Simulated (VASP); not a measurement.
Here is a VASP 6.6.1 calculation.

The input POSCAR:

```
MnO2
1.0
    2.9041580000      0.0000000000      0.0000000000
    0.0000000000      3.8448100000      0.0000000000
    0.0000000000      0.0000000000      6.1642640000
Mn O
2 4
Direct
    0.5000000000      0.5000000000      0.3433015000
    0.0000000000      0.0000000000      0.6566985000
    0.5000000000      0.0000000000      0.8375675000
    0.0000000000      0.5000000000      0.1624325000
    0.5000000000      0.0000000000      0.4217995000
    0.0000000000      0.5000000000      0.5782005000
```

File INCAR.step1:

```
SYSTEM = MnO2
PREC = Accurate
ENCUT = 520
ISMEAR = -1
SIGMA = 0.05
LREAL = .False.
LASPH = .True.
NELM = 100
NBANDS = 34
GGA = PE
ALGO = Normal
EDIFF = 1E-4
LWAVE = .True.
LCHARG = .False.
```

INCAR.step2

```
SYSTEM = MnO2
PREC = Accurate
ENCUT = 520
EDIFF = 1E-7
ISMEAR = -1
SIGMA = 0.05
LREAL = .False.
LASPH = .True.
NELM = 100
ALGO = Normal
ISIF = 2
LWAVE = .False.
LCHARG = .False.
METAGGA = R2SCAN
LMIXTAU = .True.
NBANDS = 34
ISTART = 1
```

KPOINTS

```
regular mesh
0
Gamma
  7 5 4
  0 0 0
```

Potentials or basis: VASP PAW PBE potentials, release 64 (Mn_pv, O).

Command:

```console
$ cat potpaw_PBE.64/Mn_pv/POTCAR potpaw_PBE.64/O/POTCAR > POTCAR
$ cp INCAR.step1 INCAR
$ mpirun -np 1 vasp_std > vasp.out
$ cp INCAR.step2 INCAR
$ mpirun -np 1 vasp_std > vasp.out
```

Question: What does it give for the band gap on the k mesh?

Answer: Zero (bands 25 and 26 overlap by 0.35 eV).

Question: What does it give for the pressure?

Answer: -21.6 GPa.

Question: Estimate the largest force.

Answer: 3.260 eV/Å.

Stress tensor (GPa, compression positive):
```
-26.33   0.00   0.00
  0.00 -16.24   0.00
  0.00   0.00 -22.30
```

Caveat: the stress differs along the axes, from -26 to -16 GPa; the PAW data sets were made with another functional, which shifts forces and pressure a little; the run has no spin polarisation; semilocal functionals often make such compounds metallic where correlation or magnetic order opens a gap, which also shifts bond lengths. With open d or f shells a metallic result of r2SCAN can be an artefact of self-interaction; +U or a hybrid may open a gap.

Run time: the r2SCAN single point behind this (6 atoms in its input) took 8.9 min (wall time) on one MPI rank of virtual AMD Turin. The host was shared, so the time is rough.
